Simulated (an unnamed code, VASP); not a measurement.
One calculation of YF5, two programs

```
Y F
1.0
     5.85803    0.00000    0.00000
    -2.92902    5.07321    0.00000
     0.00000    0.00000    6.06597
Y F
1 5
Direct
  0.00000 0.00000 0.00000
  0.50000 0.00000 0.50000
  0.00000 0.50000 0.50000
  0.50000 0.50000 0.50000
  0.00000 0.00000 0.68394
  0.00000 0.00000 0.31606
```

Alike in both runs: functional PBE; k mesh 6 × 6 × 4; occupations gaussian, width 0.1 eV; no spin polarisation.

The unnamed code relaxed the structure, and its values are those at the end. VASP's run is a single point on that final structure, the one shown.

```csv
,VASP,unnamed code
version,VASP 6.6.1,unnamed code
potentials or method,"VASP PAW PBE potentials, release 64 (Y_sv, F_h)","scalar-relativistic, plane waves, PAW"
plane-wave cutoff (eV),1350,420
valence electrons in the cell,46,46
```

|  | VASP | unnamed code | unnamed code less VASP |
| --- | --- | --- | --- |
| gap on the k mesh at the Fermi level (eV) | none | none | - |
| pressure (GPa) | 0.0 | 0.2 | +0.19 |
| rms of the force components (eV/Å) | 0.024 | 0.004 | -0.0201 |

A gap of «none» marks a metal or a gap that the smearing closes. The functional is the same, so the differences come from potentials, cutoffs and numerics.

Time and hardware:

- unnamed code: 267 s of wall time on 1 thread of an Intel Xeon at 2.5 GHz (Skylake/Cascade Lake), started by `dft run input.yaml --threads 1 --pin off --max-ram 2560MiB --backend cpu --events-out ev --progress --plain --runs-dir out`.

Each run was timed once on a host shared with other jobs, which can slow it. The unnamed code's time covers its whole relaxation, of 30 steps. The unnamed code was a development build.
